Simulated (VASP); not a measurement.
The system is AgAu.

```
Ag Au
1.0
     1.45759    0.84154    4.73064
    -1.45759    0.84154    4.73064
     0.00000   -1.68308    4.73064
Ag Au
1 1
Direct
  0.00000 0.00000 0.00000
  0.50000 0.50000 0.50000
```

```yaml
Program: VASP 6.6.1
Task: relaxation of volume and atoms at fixed shape
Functional: LDA
Potentials_or_basis: VASP PAW LDA potentials, release 64 (Ag, Au)
Cutoff: 500 eV
k_mesh: 10 × 10 × 10
Occupations: methfessel-paxton, width 0.05 eV
Spin: no spin polarisation
```

At the start: pressure -8.7 GPa; volume 17.41 Å³/atom.

Q: Where does the relaxation end?

A: Over 3 steps the energy falls by 31.4 meV/atom and the volume is 16.35 Å³/atom (-6.1 %); space group R-3m (No. 166, to 0.1 Å) before and after.

The path:
```tsv
step	energy change (eV)	largest force (eV/Å)	pressure (GPa)	volume (Å³)
1	0.0000	0.0000	-8.68	34.82
2	0.0420	0.0000	15.26	30.28
3	-0.0628	0.0000	-0.16	32.70
```

Final structure:
```cif
data_structure
_symmetry_space_group_name_H-M 'P 1'
_symmetry_Int_Tables_number 1
_cell_length_a 4.9172
_cell_length_b 4.9172
_cell_length_c 4.9172
_cell_angle_alpha 33.751
_cell_angle_beta 33.751
_cell_angle_gamma 33.751
_cell_volume 32.70
loop_
_atom_site_label
_atom_site_type_symbol
_atom_site_fract_x
_atom_site_fract_y
_atom_site_fract_z
_atom_site_occupancy
Ag1 Ag 0.00000 0.00000 0.00000 1
Au1 Au 0.50000 0.50000 0.50000 1
```

The LDA cell relaxation behind this (2 atoms in its input) took 8.6 min (wall time) on one MPI rank of Intel Xeon (Emerald Rapids). The command was `mpirun -np 1 vasp_std > vasp.out`. The host was shared with other jobs, which can slow a run.
